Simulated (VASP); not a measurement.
# Ir (Fm-3m) in VASP: single point with LDA

Aim: the single point of Ir with LDA.

All numbers are computed with VASP 6.6.1; they aren't measurements. Logs are shortened: lines on timing, memory, paths and dates and some standing lists are left out, and cuts for length are marked.

**1. The cell of the first run**

Symmetry: Fm-3m, No. 225, cubic system. Conventional cell: a = 3.831 Å, b = 3.831 Å, c = 3.831 Å, α = 90.00°, β = 90.00°, γ = 90.00°. Ir (site symmetry m-3m) has 12 Ir at 2.71 Å within 3.6 Å.

**2. Single point, LDA**

Contents of INCAR:

```
SYSTEM = Ir
  PREC = Accurate
  ENCUT = 500
  EDIFF = 1E-6
  ISMEAR = -1
  SIGMA = 0.1
  LREAL = .False.
  LASPH = .True.
  NELM = 120
  ALGO = Normal
  ISIF = 2
  LWAVE = .False.
  LCHARG = .False.
  GGA = CA
  NBANDS = 10
  GGA_COMPAT = .False.
```

Contents of KPOINTS:

```
regular mesh
0
Gamma
  14 14 14
  0 0 0
```

Contents of POSCAR:

```
Ir
1.0
    0.0000000000      1.9156000000      1.9156000000
    1.9156000000      0.0000000000      1.9156000000
    1.9156000000      1.9156000000      0.0000000000
Ir
1
Direct
    0.0000000000      0.0000000000      0.0000000000
```

Potentials or basis: VASP PAW LDA potentials, release 64 (Ir).

On the command line:

```sh
cat potpaw_LDA.64/Ir/POTCAR > POTCAR
mpirun -np 1 vasp_std > vasp.out
```

OUTCAR:

```text
SYSTEM = Ir
   PREC = Accurate
   ENCUT = 500
   EDIFF = 1E-6
   ISMEAR = -1
   LREAL = .False.
   LASPH = .True.
   NELM = 120
   ISIF = 2
   GGA = CA

 ion  position               nearest neighbor table
   1  0.000  0.000  0.000-

  LATTYP: Found a face centered cubic cell.
 ALAT       =     3.8312000000

  Lattice vectors:

 A1 = (   0.0000000000,   1.9156000000,   1.9156000000)
 A2 = (   1.9156000000,   0.0000000000,   1.9156000000)
 A3 = (   1.9156000000,   1.9156000000,   0.0000000000)

Analysis of symmetry for initial positions (statically):
=====================================================================
 Subroutine PRICEL returns:
 Original cell was already a primitive cell.

 Routine SETGRP: Setting up the symmetry group for a
 face centered cubic supercell.

 Subroutine GETGRP returns: Found 48 space group operations
 (whereof 48 operations were pure point group operations)
 out of a pool of 48 trial point group operations.

The static configuration has the point symmetry O_h .

Analysis of symmetry for dynamics (positions and initial velocities):
=====================================================================
 Subroutine PRICEL returns:
 Original cell was already a primitive cell.

 Routine SETGRP: Setting up the symmetry group for a
 face centered cubic supercell.

 Subroutine GETGRP returns: Found 48 space group operations
 (whereof 48 operations were pure point group operations)
 out of a pool of 48 trial point group operations.

The dynamic configuration has the point symmetry O_h .

 Subroutine INISYM returns: Found 48 space group operations
 (whereof 48 operations are pure point group operations),
 and found     1 'primitive' translations

----------------------------------------------------------------------------------------

                                     Primitive cell

  volume of cell :      14.0587

  direct lattice vectors                    reciprocal lattice vectors
     0.000000000  1.915600000  1.915600000    -0.261014826  0.261014826  0.261014826
     1.915600000  0.000000000  1.915600000     0.261014826 -0.261014826  0.261014826
     1.915600000  1.915600000  0.000000000     0.261014826  0.261014826 -0.261014826

  length of vectors
     2.709067500  2.709067500  2.709067500     0.452090940  0.452090940  0.452090940

  position of ions in fractional coordinates (direct lattice)
     0.000000000  0.000000000  0.000000000

  ion indices of the primitive-cell ions
   primitive index   ion index
                 1           1

----------------------------------------------------------------------------------------

 KPOINTS: regular mesh

Automatic generation of k-mesh.
 Grid dimensions read from file:
 generate k-points for:   14   14   14

 Generating k-lattice:

  Cartesian coordinates                     Fractional coordinates (reciprocal lattice)
    -0.018643916  0.018643916  0.018643916     0.071428571  0.000000000  0.000000000
     0.018643916 -0.018643916  0.018643916     0.000000000  0.071428571  0.000000000
     0.018643916  0.018643916 -0.018643916     0.000000000  0.000000000  0.071428571

  Length of vectors
     0.032292210  0.032292210  0.032292210

  Shift w.r.t. Gamma in fractional coordinates (k-lattice)
     0.000000000  0.000000000  0.000000000

 Subroutine IBZKPT returns following result:
 ===========================================

 Found    104 irreducible k-points:

 Following reciprocal coordinates:
            Coordinates               Weight
  0.000000  0.000000  0.000000      1.000000
  0.071429  0.000000  0.000000      8.000000
  0.142857  0.000000  0.000000      8.000000
  0.214286  0.000000  0.000000      8.000000
  0.285714  0.000000  0.000000      8.000000
  0.357143  0.000000  0.000000      8.000000
[... 16 lines left out ...]
  0.214286  0.142857  0.000000     24.000000
  0.285714  0.142857  0.000000     24.000000
 [... further k-points ...]
   k-points           NKPTS =    104   k-points in BZ     NKDIM =    104   number of bands    NBANDS=     10
   number of dos      NEDOS =    301   number of ions     NIONS =      1
   total plane-waves  NPLWV =   8000
   dimension x,y,z NGX =    20 NGY =   20 NGZ =   20
   dimension x,y,z NGXF=    40 NGYF=   40 NGZF=   40
   ions per type =               1
   NGX,Y,Z   is equivalent  to a cutoff of  12.27, 12.27, 12.27 a.u.
   NGXF,Y,Z  is equivalent  to a cutoff of  24.55, 24.55, 24.55 a.u.
 SYSTEM =  Ir
   PREC   = accura    normal or accurate (medium, high low for compatibility)
   ISTART =      0    job   : 0-new  1-cont  2-samecut
   ICHARG =      2    charge: 1-file 2-atom 10-const
   ISPIN  =      1    spin polarized calculation?
   LNONCOLLINEAR =      F non collinear calculations
   LSORBIT =      F    spin-orbit coupling
   LASPH  =      T    aspherical Exc in radial PAW
   ENCUT  =  500.0 eV  36.75 Ry    6.06 a.u.   4.94  4.94  4.94*2*pi/ulx,y,z
   NELM   =    120;   NELMIN=  2; NELMDL= -5     # of ELM steps
   EDIFF  = 0.1E-05   stopping-criterion for ELM
   LREAL  =      F    real-space projection
   EDIFFG = 0.1E-04   stopping-criterion for IOM
   NSW    =      0    number of steps for IOM
   IBRION =     -1    ionic relax: 0-MD 1-quasi-New 2-CG
   NFREE  =      0    steps in history (QN), initial steepest desc. (CG)
   ISIF   =      2    stress and relaxation
   ISYM   =      2    0-nonsym 1-usesym 2-fastsym
   POTIM  = 0.5000    time-step for ionic-motion
   TEBEG  =    0.0;   TEEND  =   0.0 temperature during run
   PSTRESS=    0.0 pullay stress
   NELECT =       9.0000    total number of electrons
   NUPDOWN=      -1.0000    fix difference up-down
   EMIN   =  10.00;   EMAX   =-10.00  energy-range for DOS
   EFERMI =   0.00;   METHOD = LEGACY
   ISMEAR =    -1;   SIGMA  =   0.10  broadening in eV -4-tet -1-fermi 0-gaus
   EFERMI_NEDOS =   21; number of points for ismear=-14 and -15
   IALGO  =     38    algorithm
   IMIX   =      4    mixing-type and parameters
     AMIX     =   0.40;   BMIX     =  1.00
     AMIX_MAG =   1.60;   BMIX_MAG =  1.00
  volume/ion in A,a.u.               =      14.06        94.87
  Fermi-wavevector in a.u.,A,eV,Ry     =   1.410937  2.666284 27.085691  1.990742
  Thomas-Fermi vector in A             =   2.532839
   LORBIT       =      0    0 simple, 1 ext, 2 COOP (PROOUT), +10 PAW based schemes
   GGA     = CA    functional components
   LHFCALC =     F    Hartree Fock is set to
   AEXX    =    0.0000 exact exchange contribution
   IVDW    =     0    specifies the selected vdW correction
   LEPSILON=     F    determine dielectric tensor
   LRPA    =     F    only Hartree local field effects (RPA)
 non-spin polarized calculation
  energy-cutoff  :      500.00
  volume of cell :       14.06
 maximum number of plane-waves:       368
   NGX =  9   NGY =  9   NGZ =  9

 number of electron       9.0000000 magnetization

 Free energy of the ion-electron system (eV)
  ---------------------------------------------------
  ext. energy  EPLUGINS =         0.00000000
  ---------------------------------------------------
  free energy    TOTEN  =       -10.33320000 eV

  energy without entropy =      -10.29867498  energy(sigma->0) =      -10.31593749

 E-fermi :  10.3413     XC(G=0): -14.1760

 val. band max:       10.3342526688   @ k =   0.5000   0.4286   0.0000
 cond. band min:      10.3772023988   @ k =  -0.3571   0.2857   0.0000
 fundamental gap:      0.0429497300
 Fermi energy:        10.3413242862

 k-point     1 :       0.0000    0.0000    0.0000
  band No.  band energies     occupation
      1      -0.7524      2.00000
      2       6.4669      2.00000
      3       6.4669      2.00000
      4       6.4669      2.00000
      5       9.2193      1.99997
      6       9.2193      1.99997
      7      24.7540      0.00000
      8      30.3283      0.00000
      9      30.3283      0.00000
     10      30.3283      0.00000

 k-point     2 :       0.0714    0.0000    0.0000
  band No.  band energies     occupation
      1      -0.5243      2.00000
      2       6.3471      2.00000
      3       6.5655      2.00000
      4       6.5655      2.00000
      5       9.1563      1.99999
      6       9.1563      1.99999
      7      25.1484      0.00000
      8      29.2107      0.00000
      9      30.7063      0.00000
     10      30.7063      0.00000

 k-point     3 :       0.1429    0.0000    0.0000
  band No.  band energies     occupation
      1       0.1184      2.00000
      2       6.0751      2.00000
      3       6.7952      2.00000
      4       6.7952      2.00000
      5       9.0567      1.99999
      6       9.0567      1.99999
      7      26.1426      0.00000
      8      27.2855      0.00000
      9      31.7831      0.00000
     10      31.7831      0.00000

 k-point     4 :       0.2143    0.0000    0.0000
  band No.  band energies     occupation
      1       1.0184      2.00000
      2       5.8998      2.00000
      3       6.9439      2.00000
      4       6.9439      2.00000
      5       9.1783      1.99998
      6       9.1783      1.99998
      7      25.2272      0.00000
      8      27.2249      0.00000
      9      33.3761      0.00000
     10      33.3761      0.00000
[... 222 lines left out ...]
 k-point    22 :       0.1429    0.1429    0.0000
  band No.  band energies     occupation
      1       0.4183      2.00000
      2       5.6334      2.00000
      3       7.1528      2.00000
      4       7.1528      2.00000
      5       8.2602      2.00000
      6       9.5702      1.99910
      7      26.7603      0.00000
      8      28.6077      0.00000
      9      30.5334      0.00000
     10      30.5334      0.00000

 k-point    23 :       0.2143    0.1429    0.0000
  band No.  band energies     occupation
      1       1.1265      2.00000
      2       5.2897      2.00000
      3       7.2876      2.00000
      4       7.4746      2.00000
      5       8.1758      2.00000
      6       9.7700      1.99341
      7      27.3744      0.00000
      8      27.8399      0.00000
      9      30.5528      0.00000
     10      31.1289      0.00000

 k-point    24 :       0.2857    0.1429    0.0000
  band No.  band energies     occupation
      1       2.0092      2.00000
      2       5.1154      2.00000
      3       6.8575      2.00000
      4       7.6032      2.00000
      5       8.9716      2.00000
      6      10.1745      1.68272
      7      25.3968      0.00000
      8      28.3262      0.00000
      9      30.4696      0.00000
     10      31.4616      0.00000

 [... further k-points ...]

------------------------ aborting loop because EDIFF is reached ----------------------------------------

  FORCE on cell =-STRESS in cart. coord.  units (eV):
  Direction    XX          YY          ZZ          XY          YZ          ZX
  --------------------------------------------------------------------------------------
  -------------------------------------------------------------------------------------
  Total       -0.2952784     -0.2952784     -0.2952784      0.0000000      0.0000000      0.0000000
  in kB      -33.6509837    -33.6509837    -33.6509837      0.0000000      0.0000000      0.0000000
  external PRESSURE =     -33.6509837 kB  Pullay stress =       0.0000000 kB

 VOLUME and BASIS-vectors are now :
 -----------------------------------------------------------------------------
  energy-cutoff  :      500.00
  volume of cell :       14.06
      direct lattice vectors                 reciprocal lattice vectors
     0.000000000  1.915600000  1.915600000    -0.261014826  0.261014826  0.261014826
     1.915600000  0.000000000  1.915600000     0.261014826 -0.261014826  0.261014826
     1.915600000  1.915600000  0.000000000     0.261014826  0.261014826 -0.261014826

 POSITION                                       TOTAL-FORCE (eV/Angst)
 -----------------------------------------------------------------------------------
      0.00000      0.00000      0.00000         0.000000      0.000000     -0.000000
 -----------------------------------------------------------------------------------
    total drift:                                0.000000     -0.000000     -0.000000

  FREE ENERGIE OF THE ION-ELECTRON SYSTEM (eV)
  ---------------------------------------------------
  free  energy   TOTEN  =       -10.3331999984 eV

  energy  without entropy=      -10.2986749845  energy(sigma->0) =      -10.31593749
```

It took 5.7 s on 1 thread of Intel Xeon 8481C, shared host; peak memory 0.13 GiB.

Results:

```yaml
Free_energy: -10.3332 eV
Pressure: -3.4 GPa
Band_gap_on_the_k_mesh: zero (an odd number of electrons rules out a gap without spin polarisation)
```

Levels at points of the mesh, in eV from the Fermi level:
```tsv
k point	band 1	band 2	band 3	band 4	band 5	band 6	band 7	band 8
(0.00, 0.00, 0.00)	-11.09	-3.87	-3.87	-3.87	-1.12	-1.12	14.41	19.99
(0.50, 0.00, 0.00)	-8.10	-3.97	-3.97	-0.65	0.99	0.99	7.41	13.95
(0.50, 0.50, 0.00)	-7.91	-7.35	0.98	1.57	1.57	1.82	10.68	11.81
```

Caveat: the cell stands under tension; spin-orbit coupling is left out, which moves the levels of the heavy elements.

The gap in the log of VASP goes by the Fermi energy; the results here count the filled bands.